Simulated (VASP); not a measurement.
# B6As (P6/mmm) in VASP: a series of runs

The runs below take B6As through single point, relaxation of cell and atoms, with PBE.

Everything below comes from runs of VASP 6.6.1. Logs are shortened: lines on timing, memory, paths and dates and some standing lists are left out, and cuts for length are marked.

### Step 1. The cell of the first run

Symmetry: P6/mmm, No. 191, hexagonal system. The conventional cell has a = 5.458 Å, b = 5.458 Å, c = 3.718 Å, α = 90.00°, β = 90.00°, γ = 120.00°. B (site symmetry m2m) has 3 B at 1.62 to 1.92 Å and 1 As at 1.92 Å within 2.2 Å. Within 2.5 Å of As (site symmetry 6/mmm) lie 6 B at 1.92 Å.

The cell was built from a structure type or drawn by symmetry, and may not be a known phase.

### Step 2. Single point, PBE

Contents of INCAR:

```
SYSTEM = B6As
  PREC = Accurate
  ENCUT = 520
  EDIFF = 1E-7
  ISMEAR = 0
  SIGMA = 0.1
  LREAL = .False.
  LASPH = .True.
  NELM = 100
  ALGO = Normal
  ISIF = 2
  LWAVE = .False.
  LCHARG = .False.
  GGA = PE
  NBANDS = 20
```

Contents of KPOINTS:

```
regular mesh
0
Gamma
  9 9 10
  0 0 0
```

Contents of POSCAR:

```
B6As
1.0
    5.4577668847      0.0000000000      0.0000000000
   -2.7288834423      4.7265647701      0.0000000000
    0.0000000000      0.0000000000      3.7177788935
B As
6 1
Direct
    0.3516535247      0.0000000000      0.0000000000
    0.0000000000      0.3516535247      0.0000000000
    0.6483464753      0.6483464753      0.0000000000
    0.6483464753      0.0000000000      0.0000000000
    0.0000000000      0.6483464753      0.0000000000
    0.3516535247      0.3516535247      0.0000000000
    0.0000000000      0.0000000000      0.0000000000
```

Potentials or basis: VASP PAW PBE potentials, release 64 (B, As).

Command:

```bash
$ cat potpaw_PBE.64/B/POTCAR potpaw_PBE.64/As/POTCAR > POTCAR
$ mpirun -np 1 vasp_std > vasp.out
```

OUTCAR:

```text
SYSTEM = B6As
   PREC = Accurate
   ENCUT = 520
   EDIFF = 1E-7
   ISMEAR = 0
   LREAL = .False.
   LASPH = .True.
   NELM = 100
   ISIF = 2
   GGA = PE

 ion  position               nearest neighbor table
   1  0.352  0.000  0.000-   4 1.62   6 1.92   7 1.92   5 1.92
   2  0.000  0.352  0.000-   5 1.62   7 1.92   6 1.92   4 1.92
   3  0.648  0.648  0.000-   6 1.62   4 1.92   5 1.92   7 1.92
   4  0.648  0.000  0.000-   1 1.62   3 1.92   7 1.92   2 1.92
   5  0.000  0.648  0.000-   2 1.62   7 1.92   3 1.92   1 1.92
   6  0.352  0.352  0.000-   3 1.62   1 1.92   2 1.92   7 1.92
   7  0.000  0.000  0.000-   2 1.92   5 1.92   4 1.92   1 1.92   3 1.92   6 1.92

  LATTYP: Found a hexagonal cell.
 ALAT       =     5.4577668847
 C/A-ratio  =     0.6811904891

  Lattice vectors:

 A1 = (   5.4577668847,   0.0000000000,   0.0000000000)
 A2 = (  -2.7288834423,   4.7265647701,   0.0000000000)
 A3 = (   0.0000000000,   0.0000000000,   3.7177788935)

Analysis of symmetry for initial positions (statically):
=====================================================================
 Subroutine PRICEL returns:
 Original cell was already a primitive cell.

 Routine SETGRP: Setting up the symmetry group for a
 hexagonal supercell.

 Subroutine GETGRP returns: Found 24 space group operations
 (whereof 24 operations were pure point group operations)
 out of a pool of 24 trial point group operations.

The static configuration has the point symmetry D_6h.

Analysis of symmetry for dynamics (positions and initial velocities):
=====================================================================
 Subroutine PRICEL returns:
 Original cell was already a primitive cell.

 Routine SETGRP: Setting up the symmetry group for a
 hexagonal supercell.

 Subroutine GETGRP returns: Found 24 space group operations
 (whereof 24 operations were pure point group operations)
 out of a pool of 24 trial point group operations.

The dynamic configuration has the point symmetry D_6h.

 Subroutine INISYM returns: Found 24 space group operations
 (whereof 24 operations are pure point group operations),
 and found     1 'primitive' translations

----------------------------------------------------------------------------------------

                                     Primitive cell

  volume of cell :      95.9056

  direct lattice vectors                    reciprocal lattice vectors
[... 95 lines left out ...]
   ENCUT  =  520.0 eV  38.22 Ry    6.18 a.u.  10.15 10.15  6.91*2*pi/ulx,y,z
   NELM   =    100;   NELMIN=  2; NELMDL= -5     # of ELM steps
   EDIFF  = 0.1E-06   stopping-criterion for ELM
   LREAL  =      F    real-space projection
   EDIFFG = 0.1E-05   stopping-criterion for IOM
   NSW    =      0    number of steps for IOM
   IBRION =     -1    ionic relax: 0-MD 1-quasi-New 2-CG
   NFREE  =      0    steps in history (QN), initial steepest desc. (CG)
   ISIF   =      2    stress and relaxation
   ISYM   =      2    0-nonsym 1-usesym 2-fastsym
   POTIM  = 0.5000    time-step for ionic-motion
   TEBEG  =    0.0;   TEEND  =   0.0 temperature during run
   PSTRESS=    0.0 pullay stress
   NELECT =      23.0000    total number of electrons
   NUPDOWN=      -1.0000    fix difference up-down
   EMIN   =  10.00;   EMAX   =-10.00  energy-range for DOS
   EFERMI =   0.00;   METHOD = LEGACY
   ISMEAR =     0;   SIGMA  =   0.10  broadening in eV -4-tet -1-fermi 0-gaus
   EFERMI_NEDOS =   21; number of points for ismear=-14 and -15
   IALGO  =     38    algorithm
   IMIX   =      4    mixing-type and parameters
     AMIX     =   0.40;   BMIX     =  1.00
     AMIX_MAG =   1.60;   BMIX_MAG =  1.00
  volume/ion in A,a.u.               =      13.70        92.46
  Fermi-wavevector in a.u.,A,eV,Ry     =   1.017113  1.922066 14.075496  1.034520
  Thomas-Fermi vector in A             =   2.150496
   LORBIT       =      0    0 simple, 1 ext, 2 COOP (PROOUT), +10 PAW based schemes
   GGA     = PE    functional components
   LHFCALC =     F    Hartree Fock is set to
   AEXX    =    0.0000 exact exchange contribution
   IVDW    =     0    specifies the selected vdW correction
   LEPSILON=     F    determine dielectric tensor
   LRPA    =     F    only Hartree local field effects (RPA)
 non-spin polarized calculation
 Gauss-broadening in eV      SIGMA  =   0.10
  energy-cutoff  :      520.00
  volume of cell :       95.91
 maximum number of plane-waves:      2630
 NGX is ok and might be reduce to    42
   NGX = 21   NGY = 21   NGZ = 13

 number of electron      23.0000001 magnetization

 Free energy of the ion-electron system (eV)
  ---------------------------------------------------
  ext. energy  EPLUGINS =         0.00000000
  ---------------------------------------------------
  free energy    TOTEN  =       -35.92857908 eV

  energy without entropy =      -35.92239151  energy(sigma->0) =      -35.92548529

 E-fermi :   2.3941     XC(G=0):  -9.0811

 val. band max:        2.3904099120   @ k =   0.1111  -0.0000   0.4000
 cond. band min:       2.4331173918   @ k =   0.2222   0.1111   0.2000
 fundamental gap:      0.0427074798
 Fermi energy:         2.3940845708

 k-point     1 :       0.0000    0.0000    0.0000
  band No.  band energies     occupation
      1     -13.5515      2.00000
      2      -7.7316      2.00000
      3      -7.7316      2.00000
      4      -5.8950      2.00000
      5      -4.2666      2.00000
      6      -4.2666      2.00000
[... 541 lines left out ...]
     19       7.8037      0.00000
     20       9.7640      0.00000

 [... further k-points ...]
[... 5 lines left out ...]
  --------------------------------------------------------------------------------------
  -------------------------------------------------------------------------------------
  Total        0.5188590      0.5188590      0.0041693      0.0000000      0.0000000      0.0000000
  in kB        8.6679385      8.6679385      0.0696522      0.0000000      0.0000000      0.0000000
  external PRESSURE =       5.8018431 kB  Pullay stress =       0.0000000 kB

 VOLUME and BASIS-vectors are now :
 -----------------------------------------------------------------------------
  energy-cutoff  :      520.00
  volume of cell :       95.91
      direct lattice vectors                 reciprocal lattice vectors
     5.457766885  0.000000000  0.000000000     0.183225121  0.105785073  0.000000000
    -2.728883442  4.726564770  0.000000000     0.000000000  0.211570146  0.000000000
     0.000000000  0.000000000  3.717778893     0.000000000  0.000000000  0.268977803

 POSITION                                       TOTAL-FORCE (eV/Angst)
 -----------------------------------------------------------------------------------
      1.91924      0.00000      0.00000         0.105705      0.000000      0.000000
     -0.95962      1.66211      0.00000        -0.052853      0.091543     -0.000000
      1.76926      3.06445      0.00000        -0.052853     -0.091543     -0.000000
      3.53852      0.00000      0.00000        -0.105705      0.000000      0.000000
     -1.76926      3.06445      0.00000         0.052853     -0.091543     -0.000000
      0.95962      1.66211      0.00000         0.052853      0.091543      0.000000
      0.00000      0.00000      0.00000         0.000000      0.000000      0.000000
 -----------------------------------------------------------------------------------
    total drift:                               -0.000000     -0.000000      0.000000

  FREE ENERGIE OF THE ION-ELECTRON SYSTEM (eV)
  ---------------------------------------------------
  free  energy   TOTEN  =       -35.9285790766 eV

  energy  without entropy=      -35.9223915077  energy(sigma->0) =      -35.92548529
```

stdout:

```text
POSCAR found type information on POSCAR B As
 POSCAR found :  2 types and       7 ions
 scaLAPACK will be used
 LDA part: xc-table for (Slater+PW92), standard interpolation
 POSCAR, INCAR and KPOINTS ok, starting setup
 FFT: planning ... GRIDC
 FFT: planning ... GRID_SOFT
 FFT: planning ... GRID
 WAVECAR not read
 entering main loop
```

It took 63 s on 1 thread of Intel Xeon 6975P-C (Granite Rapids), shared host; peak memory 0.28 GiB.

What came out:

- Free energy: -35.9286 eV
- Pressure: 0.6 GPa
- Largest force: 0.106 eV/Å
- Band gap on the k mesh: zero (an odd number of electrons rules out a gap without spin polarisation)

Forces on the atoms (eV/Å):
```
B    0.106  0.000  0.000
B   -0.053  0.092  0.000
B   -0.053 -0.092  0.000
B   -0.106  0.000  0.000
B    0.053 -0.092  0.000
B    0.053  0.092  0.000
As   0.000  0.000  0.000
```

Caveat: this functional lacks dispersion, which binds the layers, so the pressure and a relaxed spacing across them are unreliable.

### Step 3. Relaxation of cell and atoms, PBE

This run uses another cell than the first one, of 13.58 Å³/atom.

Contents of INCAR:

```
PREC = Accurate
ENCUT = 600
EDIFF = 1E-6
ISMEAR = 0
SIGMA = 0.1
LREAL = False
LASPH = True
NELM = 100
ALGO = Normal
ISIF = 3
LWAVE = False
LCHARG = False
GGA = PE
IBRION = 2
NSW = 100
EDIFFG = -0.01
```

Contents of KPOINTS:

```
regular mesh
0
Gamma
  9 9 10
```

Contents of POSCAR:

```
B6As
1.0
    5.4558620302      0.0000000000      0.0000000000
   -2.7279310151      4.7249151177      0.0000000000
    0.0000000000      0.0000000000      3.6882195726
B As
6 1
Direct
    0.3516338067      0.0000000000      0.0000000000
    0.0000000000      0.3516338067      0.0000000000
    0.6483661933      0.6483661933      0.0000000000
    0.6483661933      0.0000000000      0.0000000000
    0.0000000000      0.6483661933      0.0000000000
    0.3516338067      0.3516338067      0.0000000000
    0.0000000000      0.0000000000      0.0000000000
```

Potentials or basis: VASP PAW PBE potentials, release 64 (B, As).

Command:

```bash
$ cat potpaw_PBE.64/B/POTCAR potpaw_PBE.64/As/POTCAR > POTCAR
$ mpirun -np 1 vasp_std > vasp.out
```

It took 2.8 min on 1 thread of Intel Xeon 6975P-C (Granite Rapids), shared host; peak memory 0.33 GiB.

The run converged. Its results:

```yaml
Free_energy: -35.9349 eV
Relaxed_volume: 13.64 Å³/atom
Relaxed_cell: a = 5.466 Å, b = 5.466 Å, c = 3.690 Å, α = 90.00°, β = 90.00°, γ = 120.00°
Space_group_after_relaxing_to_0.1_Å: P6/mmm (No. 191)
Energy_gained_by_relaxing: 0.2 meV/atom
Ionic_steps: 6
Pressure_after_relaxing: 0.0 GPa
Band_gap_on_the_k_mesh: zero (an odd number of electrons rules out a gap without spin polarisation)
```

Forces on the atoms (eV/Å):
```
B    0.002  0.000  0.000
B   -0.001  0.002  0.000
B   -0.001 -0.002  0.000
B   -0.002  0.000  0.000
B    0.001 -0.002  0.000
B    0.001  0.002  0.000
As   0.000  0.000  0.000
```

Stress tensor (GPa, compression positive):
```
-0.05  0.00  0.00
 0.00 -0.05  0.00
 0.00  0.00  0.11
```

Step by step:
```csv
step,energy change (eV),largest force (eV/Å),pressure (GPa),volume (Å³)
1,0.0000,0.1103,0.75,95.08
2,0.0028,0.2135,-0.93,95.95
3,-0.0017,0.0133,0.10,95.40
4,-0.0017,0.0161,0.09,95.41
5,-0.0017,0.0135,-0.04,95.52
6,-0.0017,0.0023,0.00,95.48
```

Final structure:
```
CELL_PARAMETERS angstrom
5.46623 0.00000 0.00000
-2.73311 4.73389 0.00000
0.00000 0.00000 3.68997
ATOMIC_POSITIONS crystal
B 0.35195 0.00000 0.00000
B 0.00000 0.35195 0.00000
B 0.64805 0.64805 0.00000
B 0.64805 0.00000 0.00000
B 0.00000 0.64805 0.00000
B 0.35195 0.35195 0.00000
As 0.00000 0.00000 0.00000
```

Levels at points of the mesh, in eV from the Fermi level:
```tsv
k point	band 10	band 11	band 12	band 13	band 14	band 15
(0.00, 0.00, 0.00)	-0.97	2.24	2.24	2.43	2.43	2.89
(0.00, 0.00, 0.50)	-0.87	0.34	0.34	0.42	0.47	0.47
```

Caveat: this functional lacks dispersion, which binds the layers, so the pressure and a relaxed spacing across them are unreliable.

[end of part 1 of 2]
